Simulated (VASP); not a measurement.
MgCdC2N2: single point with PBE

MgCdC2N2:

```
Mg Cd C N
1.0
     5.54855   -2.97365   -0.07123
     5.54855    2.97365   -0.07123
    -1.04665    0.00000    3.34077
Mg Cd C N
1 1 2 2
Direct
  0.50000 0.50000 0.50000
  0.00000 0.00000 0.00000
  0.80482 0.80482 0.80463
  0.19518 0.19518 0.19537
  0.69368 0.69368 0.69351
  0.30632 0.30632 0.30649
```

```json
{"Program": "VASP 6.6.1", "Task": "single point", "Functional": "PBE", "Potentials or basis": "VASP PAW PBE potentials, release 64 (Mg, Cd, C, N)", "Cutoff": "520 eV", "k mesh": "8 × 8 × 12", "Occupations": "gaussian, width 0.1 eV", "Spin": "no spin polarisation"}
```

The pressure is 0.5 GPa, the largest force is 0.385 eV/Å and the band gap on the k mesh is zero (bands 16 and 17 overlap by 0.43 eV).

Forces on the atoms (eV/Å):
```
Mg   0.000  0.000  0.000
Cd   0.000  0.000  0.000
C    0.237  0.000  0.075
C   -0.237  0.000 -0.075
N   -0.367  0.000 -0.117
N    0.367  0.000  0.117
```

Stress tensor (GPa, compression positive):
```
 1.60  0.00  0.51
 0.00 -0.07  0.00
 0.51  0.00  0.10
```

Levels at points of the mesh, in eV from the Fermi level:
| k point | band 14 | band 15 | band 16 | band 17 | band 18 | band 19 |
| --- | --- | --- | --- | --- | --- | --- |
| (0.00, 0.00, 0.00) | -4.11 | -4.08 | -1.01 | 0.70 | 2.89 | 3.01 |
| (0.50, 0.00, 0.00) | -4.29 | -4.18 | -0.91 | 0.96 | 2.97 | 3.28 |
| (0.50, 0.50, 0.00) | -4.01 | -4.00 | -0.34 | 0.77 | 2.04 | 3.76 |
| (0.00, 0.00, 0.50) | -4.73 | -4.64 | -0.52 | 0.75 | 1.56 | 2.70 |
| (0.50, 0.00, 0.50) | -4.40 | -4.28 | -1.09 | 0.72 | 1.98 | 2.97 |
| (0.50, 0.50, 0.50) | -4.73 | -4.65 | -0.52 | 0.75 | 1.57 | 2.72 |

Run time: 14 min on 1 thread of AMD EPYC (Zen 3), on a shared host, peak memory 0.7 GiB.
